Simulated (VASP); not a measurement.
## Cr: single point with PBEsol

Cr:

```
CELL_PARAMETERS angstrom
2.92686 0.00000 0.00000
0.00000 2.92686 0.00000
0.00000 0.00000 2.74675
ATOMIC_POSITIONS crystal
Cr 0.00000 0.00000 0.00000
Cr 0.50000 0.50000 0.50000
```

This cell differs from its parent crystal: biaxial strain in the a-b plane: +4.0 %.

```yaml
Program: VASP 6.6.1
Task: single point
Functional: PBEsol
Potentials_or_basis: VASP PAW PBE potentials, release 64 (Cr_pv)
Cutoff: 520 eV
k_mesh: 14 × 14 × 14
Occupations: gaussian, width 0.1 eV
Spin: no spin polarisation
Dipole_correction: no
Further_INCAR_settings: ALGO = Normal; EDIFF = 1e-06; NBANDS = 19
```

| Property | Result |
| --- | --- |
| Pressure | -13.4 GPa |
| Band gap on the k mesh | zero (band 12 reaches 11.65 eV, above the bottom of band 13 at 9.96 eV) |

Stress tensor (GPa, compression positive):
```
-20.71   0.00   0.00
  0.00 -20.71   0.00
  0.00   0.00   1.33
```

Levels at points of the mesh, in eV from the Fermi level:
```csv
k point,band 9,band 10,band 11,band 12,band 13,band 14,band 15,band 16
"(0.00, 0.00, 0.00)",-4.12,-1.21,-0.67,-0.67,0.79,1.34,2.38,2.38
"(0.50, 0.00, 0.00)",-1.84,-1.84,-0.49,-0.49,-0.07,-0.07,0.77,0.77
"(0.50, 0.50, 0.00)",-1.96,-1.96,0.70,0.70,0.72,0.72,1.25,1.25
"(0.00, 0.00, 0.50)",-1.64,-1.64,-0.59,-0.59,-0.59,-0.59,0.56,0.56
"(0.50, 0.00, 0.50)",-2.58,-2.58,1.10,1.10,1.28,1.28,1.71,1.71
"(0.50, 0.50, 0.50)",-2.38,-2.38,-2.09,-2.09,1.34,1.34,1.64,1.64
```

Run time: 46 s on 1 thread of Intel(R) Xeon(R) Platinum 8488C (Sapphire Rapids), on a shared host, peak memory 0.22 GiB.

Caveat: the cell differs from its parent crystal (biaxial strain in the a-b plane: +4.0 %); the PAW data sets were made with another functional, which shifts forces and pressure a little; the run has no spin polarisation. Spin polarisation is off, so any magnetic state and its effect on volume and gap are missing.
